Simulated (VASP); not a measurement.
# Os (P-1) in VASP: single point with PBE

Aim: the single point of Os with PBE.

All numbers are computed with VASP 6.6.1; they aren't measurements. Logs are shortened: lines on timing, memory, paths and dates and some standing lists are left out, and cuts for length are marked.

### Step 1. The cell of the first run

The typed cell holds 4 atoms: a = 5.306 Å, b = 4.355 Å, c = 4.360 Å, α = 119.16°, β = 127.61°, γ = 52.38°.

The cell was generated, and may not be a known phase.

### Step 2. Single point, PBE

File INCAR:

```
ALGO = Fast
EDIFF = 1E-7
ENCUT = 520
GGA = PE
ISIF = 2
ISMEAR = 0
LASPH = T
LCHARG = F
LREAL = F
LWAVE = F
NBANDS = 24
NELM = 60
PREC = Accurate
SIGMA = 0.1
```

File KPOINTS:

```
k-points
0
Gamma
  4 6 6
```

File POSCAR:

```
Os
1.0
    5.2128670164      0.8035594280     -0.5778754384
    2.1001014517      3.8116229147     -0.1642440713
   -2.1367755309     -1.0929856569      3.6401521190
Os
4
Direct
    0.7564121607      0.2077855927      0.4644697178
    0.4239342380      0.8740100885      0.7990253054
    0.0895568764      0.3751331892      0.2984056189
    0.0907885477      0.7066541575     -0.0349347030
```

Potentials or basis: VASP PAW PBE potentials, release 64 (Os).

On the command line:

```sh
$ cat potpaw_PBE.64/Os/POTCAR > POTCAR
$ mpirun -np 1 vasp_std > vasp.out
```

OUTCAR:

```text
EDIFF = 1E-7
   ENCUT = 520
   GGA = PE
   ISIF = 2
   ISMEAR = 0
   LASPH = T
   LREAL = F
   NELM = 60
   PREC = Accurate

 ion  position               nearest neighbor table
   1  0.756  0.208  0.464-   2 2.50   2 2.53   2 2.54   4 2.79   3 2.80   3 2.80   4 2.80   3 2.82
                             4 2.83   4 2.83   3 2.83
   2  0.424  0.874  0.799-   1 2.50   1 2.53   1 2.54   3 2.79   4 2.80   4 2.80   3 2.80   4 2.82
                             3 2.83   3 2.83   4 2.83
   3  0.090  0.375  0.298-   4 2.50   4 2.54   4 2.54   2 2.79   1 2.80   1 2.80   2 2.80   1 2.82
                             2 2.83   2 2.83   1 2.83
   4  0.091  0.707  0.965-   3 2.50   3 2.54   3 2.54   1 2.79   2 2.80   2 2.80   1 2.80   2 2.82
                             1 2.83   1 2.83   2 2.83

  LATTYP: Found a triclinic cell.
 ALAT       =     4.3484303270
 B/A-ratio  =     1.2202102976
 C/A-ratio  =     1.0148411778
 COS(alpha) =     0.0006505342
 COS(beta)  =     0.5070349992
 COS(gamma) =     0.6088693813

  Lattice vectors:

 A1 = (  -3.1127655647,   3.0080634867,   0.4136313671)
 A2 = (  -5.2128670164,  -0.8035594280,   0.5778754384)
 A3 = (  -0.0366740792,   2.7186372578,   3.4759080477)

Analysis of symmetry for initial positions (statically):
=====================================================================
 Subroutine PRICEL returns:
 Original cell was already a primitive cell.

 Routine SETGRP: Setting up the symmetry group for a
 triclinic supercell.

 Subroutine GETGRP returns: Found  1 space group operations
 (whereof  1 operations were pure point group operations)
 out of a pool of  2 trial point group operations.

The static configuration has the point symmetry C_1 .

Analysis of symmetry for dynamics (positions and initial velocities):
=====================================================================
 Subroutine PRICEL returns:
 Original cell was already a primitive cell.

 Routine SETGRP: Setting up the symmetry group for a
 triclinic supercell.

 Subroutine GETGRP returns: Found  1 space group operations
 (whereof  1 operations were pure point group operations)
 out of a pool of  2 trial point group operations.

The dynamic configuration has the point symmetry C_1 .

 Subroutine INISYM returns: Found  1 space group operations
 (whereof  1 operations are pure point group operations),
 and found     1 'primitive' translations

----------------------------------------------------------------------------------------

                                     Primitive cell

  volume of cell :      62.1511

  direct lattice vectors                    reciprocal lattice vectors
     5.212867016  0.803559428 -0.577875438     0.220356097 -0.117354924  0.094112624
     2.100101452  3.811622915 -0.164244071    -0.036901511  0.285446962  0.064046552
    -2.136775531 -1.092985657  3.640152119     0.033316608 -0.005750737  0.292543994

  length of vectors
     5.305999464  4.354982373  4.360176002     0.266807372  0.294862087  0.294491181

  position of ions in fractional coordinates (direct lattice)
     0.756412161  0.207785593  0.464469718
     0.423934238  0.874010089  0.799025305
     0.089556876  0.375133189  0.298405619
     0.090788548  0.706654157  0.965065297

  ion indices of the primitive-cell ions
   primitive index   ion index
                 1           1
                 2           2
                 3           3
                 4           4

----------------------------------------------------------------------------------------

 KPOINTS: k-points

Automatic generation of k-mesh.
 Grid dimensions read from file:
 generate k-points for:    4    6    6

 Generating k-lattice:

  Cartesian coordinates                     Fractional coordinates (reciprocal lattice)
     0.055089024 -0.029338731  0.023528156     0.250000000 -0.000000000  0.000000000
    -0.006150252  0.047574494  0.010674425     0.000000000  0.166666667  0.000000000
     0.005552768 -0.000958456  0.048757332     0.000000000  0.000000000  0.166666667

  Length of vectors
     0.066701843  0.049143681  0.049081864

  Shift w.r.t. Gamma in fractional coordinates (k-lattice)
     0.000000000  0.000000000  0.000000000

 Subroutine IBZKPT returns following result:
 ===========================================

 Found     76 irreducible k-points:

 Following reciprocal coordinates:
            Coordinates               Weight
  0.000000  0.000000  0.000000      1.000000
  0.250000 -0.000000  0.000000      2.000000
  0.500000 -0.000000  0.000000      1.000000
 -0.000000  0.166667  0.000000      2.000000
  0.250000  0.166667  0.000000      2.000000
  0.500000  0.166667  0.000000      2.000000
[... 16 lines left out ...]
  0.000000  0.333333  0.166667      2.000000
  0.250000  0.333333  0.166667      2.000000
 [... further k-points ...]
   k-points           NKPTS =     76   k-points in BZ     NKDIM =     76   number of bands    NBANDS=     24
   number of dos      NEDOS =    301   number of ions     NIONS =      4
   total plane-waves  NPLWV =  40960
   dimension x,y,z NGX =    40 NGY =   32 NGZ =   32
   dimension x,y,z NGXF=    80 NGYF=   64 NGZF=   64
   ions per type =               4
   NGX,Y,Z   is equivalent  to a cutoff of  12.53, 12.22, 12.20 a.u.
   NGXF,Y,Z  is equivalent  to a cutoff of  25.07, 24.43, 24.40 a.u.
 SYSTEM =  unknown system
   PREC   = accura    normal or accurate (medium, high low for compatibility)
   ISTART =      0    job   : 0-new  1-cont  2-samecut
   ICHARG =      2    charge: 1-file 2-atom 10-const
   ISPIN  =      1    spin polarized calculation?
   LNONCOLLINEAR =      F non collinear calculations
   LSORBIT =      F    spin-orbit coupling
   LASPH  =      T    aspherical Exc in radial PAW
   ENCUT  =  520.0 eV  38.22 Ry    6.18 a.u.   9.87  8.10  8.11*2*pi/ulx,y,z
   NELM   =     60;   NELMIN=  2; NELMDL= -5     # of ELM steps
   EDIFF  = 0.1E-06   stopping-criterion for ELM
   LREAL  =      F    real-space projection
   EDIFFG = 0.1E-05   stopping-criterion for IOM
   NSW    =      0    number of steps for IOM
   IBRION =     -1    ionic relax: 0-MD 1-quasi-New 2-CG
   NFREE  =      0    steps in history (QN), initial steepest desc. (CG)
   ISIF   =      2    stress and relaxation
   ISYM   =      2    0-nonsym 1-usesym 2-fastsym
   POTIM  = 0.5000    time-step for ionic-motion
   TEBEG  =    0.0;   TEEND  =   0.0 temperature during run
   PSTRESS=    0.0 pullay stress
   NELECT =      32.0000    total number of electrons
   NUPDOWN=      -1.0000    fix difference up-down
   EMIN   =  10.00;   EMAX   =-10.00  energy-range for DOS
   EFERMI =   0.00;   METHOD = LEGACY
   ISMEAR =     0;   SIGMA  =   0.10  broadening in eV -4-tet -1-fermi 0-gaus
   EFERMI_NEDOS =   21; number of points for ismear=-14 and -15
   IALGO  =     68    algorithm
   IMIX   =      4    mixing-type and parameters
     AMIX     =   0.40;   BMIX     =  1.00
     AMIX_MAG =   1.60;   BMIX_MAG =  1.00
  volume/ion in A,a.u.               =      15.54       104.85
  Fermi-wavevector in a.u.,A,eV,Ry     =   1.312125  2.479557 23.424774  1.721672
  Thomas-Fermi vector in A             =   2.442539
   LORBIT       =      0    0 simple, 1 ext, 2 COOP (PROOUT), +10 PAW based schemes
   GGA     = PE    functional components
   LHFCALC =     F    Hartree Fock is set to
   AEXX    =    0.0000 exact exchange contribution
   IVDW    =     0    specifies the selected vdW correction
   LEPSILON=     F    determine dielectric tensor
   LRPA    =     F    only Hartree local field effects (RPA)
 non-spin polarized calculation
 RMM-DIIS sequential band-by-band and
 Gauss-broadening in eV      SIGMA  =   0.10
  energy-cutoff  :      520.00
  volume of cell :       62.15
 maximum number of plane-waves:      1700
   NGX = 19   NGY = 17   NGZ = 17

 number of electron      32.0000000 magnetization

 Free energy of the ion-electron system (eV)
  ---------------------------------------------------
  ext. energy  EPLUGINS =         0.00000000
  ---------------------------------------------------
  free energy    TOTEN  =       -43.29810554 eV

  energy without entropy =      -43.28009299  energy(sigma->0) =      -43.28909926

 E-fermi :   7.9946     XC(G=0): -13.3364

 val. band max:        7.9819543736   @ k =   0.0000  -0.3333   0.3333
 cond. band min:       8.0027611237   @ k =   0.2500   0.3333   0.0000
 fundamental gap:      0.0208067502
 Fermi energy:         7.9946103849

 k-point     1 :       0.0000    0.0000    0.0000
  band No.  band energies     occupation
      1      -2.1981      2.00000
      2       2.0096      2.00000
      3       2.1648      2.00000
      4       2.4991      2.00000
      5       2.5072      2.00000
      6       2.8460      2.00000
[... 16 lines left out ...]
     23      16.1991      0.00000
     24      16.2497      0.00000

 k-point     2 :       0.2500   -0.0000    0.0000
  band No.  band energies     occupation
      1      -1.3368      2.00000
      2       1.6229      2.00000
      3       2.3274      2.00000
      4       2.4889      2.00000
      5       2.5602      2.00000
      6       2.9815      2.00000
[... 16 lines left out ...]
     23      15.6186      0.00000
     24      15.6667      0.00000

 k-point     3 :       0.5000   -0.0000    0.0000
  band No.  band energies     occupation
      1       0.1019      2.00000
      2       1.6688      2.00000
      3       1.8776      2.00000
      4       2.4140      2.00000
      5       2.5378      2.00000
      6       2.5517      2.00000
[... 16 lines left out ...]
     23      15.8413      0.00000
     24      15.8628      0.00000
[... 514 lines left out ...]
 k-point    23 :       0.0000    0.3333    0.1667
  band No.  band energies     occupation
      1       0.2669      2.00000
      2       0.9268      2.00000
      3       2.1448      2.00000
      4       2.3697      2.00000
      5       3.0602      2.00000
      6       3.0974      2.00000
[... 16 lines left out ...]
     23      11.9788      0.00000
     24      12.2855      0.00000

 k-point    24 :       0.2500    0.3333    0.1667
  band No.  band energies     occupation
      1       0.5064      2.00000
      2       0.9924      2.00000
      3       1.9137      2.00000
      4       2.2960      2.00000
      5       2.8347      2.00000
      6       3.0254      2.00000
[... 16 lines left out ...]
     23      11.6514      0.00000
     24      12.2071      0.00000

 [... further k-points ...]

------------------------ aborting loop because EDIFF is reached ----------------------------------------

  FORCE on cell =-STRESS in cart. coord.  units (eV):
  Direction    XX          YY          ZZ          XY          YZ          ZX
  --------------------------------------------------------------------------------------
  -------------------------------------------------------------------------------------
  Total       -0.1323907     -0.1612565     -0.1850557      0.0023410     -0.0401679     -0.0007858
  in kB       -3.4128668     -4.1569919     -4.7705055      0.0603479     -1.0354777     -0.0202575
  external PRESSURE =      -4.1134547 kB  Pullay stress =       0.0000000 kB

 VOLUME and BASIS-vectors are now :
 -----------------------------------------------------------------------------
  energy-cutoff  :      520.00
  volume of cell :       62.15
      direct lattice vectors                 reciprocal lattice vectors
     5.212867016  0.803559428 -0.577875438     0.220356097 -0.117354924  0.094112624
     2.100101452  3.811622915 -0.164244071    -0.036901511  0.285446962  0.064046552
    -2.136775531 -1.092985657  3.640152119     0.033316608 -0.005750737  0.292543994

 POSITION                                       TOTAL-FORCE (eV/Angst)
 -----------------------------------------------------------------------------------
      3.38698      0.89216      1.21950         0.003410      0.001241     -0.000449
      2.33808      2.79873      2.52004        -0.003084     -0.001110     -0.000161
      0.61704      1.17568      0.97288        -0.003570     -0.003985      0.002085
     -0.10481      1.71165      3.34446         0.003244      0.003854     -0.001475
 -----------------------------------------------------------------------------------
    total drift:                                0.000026     -0.000016      0.000015

  FREE ENERGIE OF THE ION-ELECTRON SYSTEM (eV)
  ---------------------------------------------------
  free  energy   TOTEN  =       -43.2981055370 eV

  energy  without entropy=      -43.2800929863  energy(sigma->0) =      -43.28909926
```

Run time: 98 s. Hardware: 1 thread of Intel Xeon Platinum 8488C (Sapphire Rapids), shared host; peak memory 0.24 GiB.

What came out:

```yaml
Free_energy: -43.2981 eV
Pressure: -0.4 GPa
Largest_force: 0.006 eV/Å
Band_gap_on_the_k_mesh: zero (bands 16 and 17 overlap by 1.25 eV)
```

Forces in eV/Å, atoms in the order of the input:
```
Os   0.003  0.001  0.000
Os  -0.003 -0.001  0.000
Os  -0.004 -0.004  0.002
Os   0.003  0.004 -0.001
```

Stress tensor (GPa, compression positive):
```
-0.34  0.01  0.00
 0.01 -0.42 -0.10
 0.00 -0.10 -0.48
```

Caveat: spin-orbit coupling is left out, which moves the levels of the heavy elements.

The gap in the log of VASP goes by the Fermi energy; the results here count the filled bands.